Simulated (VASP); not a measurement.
Write the native input for VASP 6.6.1 that does the following.

* Task: relaxation of cell and atoms
* Functional: LDA
* Potentials or basis: VASP PAW LDA potentials, release 64 (Ba_sv, Ti_sv, O)
* Cutoff: 600 eV
* k mesh: 7 × 7 × 7
* Occupations: fermi-dirac, width 0.05 eV
* Spin: no spin polarisation
* Dipole correction: no
* Further INCAR settings: ALGO = Normal; EDIFF = 1e-07; IBRION = 2; EDIFFG = -0.01; NSW = 60; ISIF = 3

The structure of BaTiO3 lies in POSCAR:

```
BaTiO3
1.0
    2.8276681600      1.6325549700      2.3177316100
   -2.8276681600      1.6325549700      2.3177316100
    0.0000000000     -3.2651099400      2.3177316100
Ba Ti O
1 1 3
Direct
    0.0334731600      0.9884685300      0.0018377600
    0.5061032600      0.5274847800      0.5372321600
    0.4862471500      0.4971470800      0.9711514600
    0.4740898700      0.9864150100      0.4720123700
    0.9787865600      0.4791845900      0.4964662400
```

The input as run:

INCAR

```
  ALGO = Normal
  EDIFF = 1E-7
  EDIFFG = -0.01
  ENCUT = 600
  GGA = CA
  GGA_COMPAT = F
  IBRION = 2
  ISIF = 3
  ISMEAR = -1
  LASPH = T
  LCHARG = F
  LREAL = F
  LWAVE = F
  NELM = 120
  NELMIN = 4
  NSW = 60
  PREC = Accurate
  SIGMA = 0.05
```

KPOINTS

```
k-points
0
Gamma
  7 7 7
```

Potentials or basis: VASP PAW LDA potentials, release 64 (Ba_sv, Ti_sv, O).

Launch:

```sh
$ cat potpaw_LDA.64/Ba_sv/POTCAR potpaw_LDA.64/Ti_sv/POTCAR potpaw_LDA.64/O/POTCAR > POTCAR
$ mpirun -np 1 vasp_std > vasp.out
```

It gave:

| Property | Result |
| --- | --- |
| Relaxed volume | 12.42 Å³/atom |
| Relaxed cell | a = 3.964 Å, b = 3.951 Å, c = 3.965 Å, α = 89.95°, β = 89.92°, γ = 89.95° |
| Space group after relaxing (to 0.1 Å) | R3m (No. 160) |
| Energy gained by relaxing | 54.4 meV/atom |
| Ionic steps | 18 |
| Pressure after relaxing | 0.0 GPa |
| Largest force after relaxing | 0.008 eV/Å |
| Band gap on the k mesh | 2.09 eV (least direct gap 2.26 eV) |

Caveat: spin-orbit coupling is left out, which moves the levels of the heavy elements.

Run time: 51 min on 1 thread of Oxide Virtual Turin-like Processor (shared host), peak memory 0.4 GiB.
